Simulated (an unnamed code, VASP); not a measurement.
# Two plane-wave programs on Ni

```
CELL_PARAMETERS angstrom
2.71798 0.00000 0.00000
0.00000 2.71798 0.00000
0.00000 0.00000 2.71798
ATOMIC_POSITIONS crystal
Ni 0.00000 0.00000 0.00000
Ni 0.50000 0.50000 0.50000
```

Alike in both runs: task single point; functional LDA; k mesh 19 × 19 × 19; occupations fermi-dirac, width 0.05 eV; collinear spin.

|  | VASP | unnamed code |
| --- | --- | --- |
| version | VASP 6.6.1 | unnamed code |
| potentials or method | VASP PAW LDA potentials, release 64 (Ni) | plane waves (420 eV) with PAW, scalar-relativistic |
| plane-wave cutoff (eV) | 520 | 420 |
| valence electrons in the cell | 20 | 36 |

|  | VASP | unnamed code | unnamed code less VASP |
| --- | --- | --- | --- |
| net moment per atom (μB) | 0.00 | 0.32 | +0.317 |
| size of the moment on the site where the two differ most (μB) | 0.00 | 0.33 | +0.329 |

The net moments are unlike, so the other rows may belong to different states. The unnamed code warns that its potentials were made for another functional, while VASP's fit it. LDA's correlation is that of Perdew and Zunger in VASP and of Perdew and Wang (1992) in the unnamed code. Site moments also hang on the region over which each program counts them. VASP's potentials hold 20 valence electrons a cell and the unnamed code's 36, so a difference there can come from the potentials and not from the codes. The unnamed code's warnings: seeded moment not kept, stability check not made.
